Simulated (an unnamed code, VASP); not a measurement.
## One calculation of GaPtSe3, two programs

```xyz
5
Lattice="4.7232 0.0000 0.0000 0.0000 4.7232 0.0000 0.0000 0.0000 4.7232" Properties=species:S:1:pos:R:3 pbc="T T T"
Ga    0.0000    0.0000    0.0000
Pt    2.3616    2.3616    2.3616
Se    0.0000    2.3616    2.3616
Se    2.3616    0.0000    2.3616
Se    2.3616    2.3616    0.0000
```

Alike in both runs: task relaxation of cell and atoms; functional PBE; k mesh 4 × 4 × 4; occupations gaussian, width 0.1 eV; no spin polarisation.

|  | VASP | unnamed code |
| --- | --- | --- |
| version | VASP 6.6.1 | unnamed code |
| potentials or method | VASP PAW PBE potentials, release 64 (Ga_d, Pt, Se), cutoff 600 eV | scalar-relativistic, plane waves, PAW |
| valence electrons in the cell | 41 | 79 |

VASP gave:

| Property | Result |
| --- | --- |
| gap on the k mesh at the Fermi level, each at its own relaxed structure (eV) | none |
| relaxed volume (Å³/atom) | 25.49 |
| relaxed cell length with the largest relative difference (Å) | 5.032 |

Q: What did the unnamed code give for the same quantities?

A: gap on the k mesh at the Fermi level, each at its own relaxed structure (eV): none; relaxed volume (Å³/atom): 25.44; relaxed cell length with the largest relative difference (Å): 5.029.

A gap of «none» marks a metal or a gap that the smearing closes. VASP's potentials hold 41 valence electrons a cell and the unnamed code's 79, so a difference there can come from the potentials and not from the codes.

Spin-orbit coupling is off throughout. Noted on VASP's run: the volume moved by over 15 %.

Time and hardware:

- unnamed code: 20 s of wall time on 1 thread of an Arm Neoverse V1, started by `dft run input.yaml --threads 1 --pin off --max-ram 2560MiB --backend cpu --events-out ev --progress --plain --runs-dir out`.

Each time is that of a single run on a host shared with other jobs, which can slow it. The unnamed code's time covers its whole relaxation, of 5 steps. The unnamed code was a development build.
